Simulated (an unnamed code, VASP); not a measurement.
## Two plane-wave programs on TaC

```
CELL_PARAMETERS angstrom
4.46191 0.00000 0.00000
0.00000 -4.46191 0.00000
0.00000 0.00000 -4.46191
ATOMIC_POSITIONS crystal
Ta 0.00000 0.00000 0.00000
Ta 0.50000 0.50000 0.00000
Ta 0.50000 0.00000 0.50000
Ta 0.00000 0.50000 0.50000
C 0.50000 0.00000 0.00000
C 0.00000 0.50000 0.00000
C 0.00000 0.00000 0.50000
C 0.50000 0.50000 0.50000
```

Alike in both runs: task single point; functional r2SCAN; k mesh 14 × 14 × 14; occupations gaussian, width 0.15 eV; no spin polarisation.

```csv
,VASP,unnamed code
version,VASP 6.6.1,unnamed code
potentials or method,"VASP PAW PBE potentials, release 64 (Ta_pv, C)","scalar-relativistic, plane waves, PAW"
plane-wave cutoff (eV),660,500
valence electrons in the cell,60,68
```

|  | VASP | unnamed code | unnamed code less VASP |
| --- | --- | --- | --- |
| gap on the k mesh at the Fermi level (eV) | none | none | - |
| pressure (GPa) | 1.2 | 0.1 | -1.12 |

VASP's potentials were made for PBE, not for r2SCAN. A gap of «none» marks a metal or a gap that the smearing closes. With one functional, cell and mesh, what is left measures potentials, basis and numerics. VASP's potentials hold 60 valence electrons a cell and the unnamed code's 68, so a difference there can come from the potentials and not from the codes.

Neither program's run includes spin-orbit coupling.

Run times:

|  | VASP | unnamed code |
| --- | --- | --- |
| wall time | not given | 30 s |
| run on | 1 core | 1 thread |
| processor | virtual AMD Turin | Intel Xeon 6975P-C (Granite Rapids) |
| launch command | `mpirun -np 1 vasp_std > vasp.out` | `dft run input.yaml --threads 1 --pin off --max-ram 2560MiB --backend cpu --events-out ev --progress --plain --runs-dir out` |

Each time is that of a single run on a host shared with other jobs, which can slow it. A time includes anything else that the run computed. The unnamed code was a development build. These times show the scale of the cost.
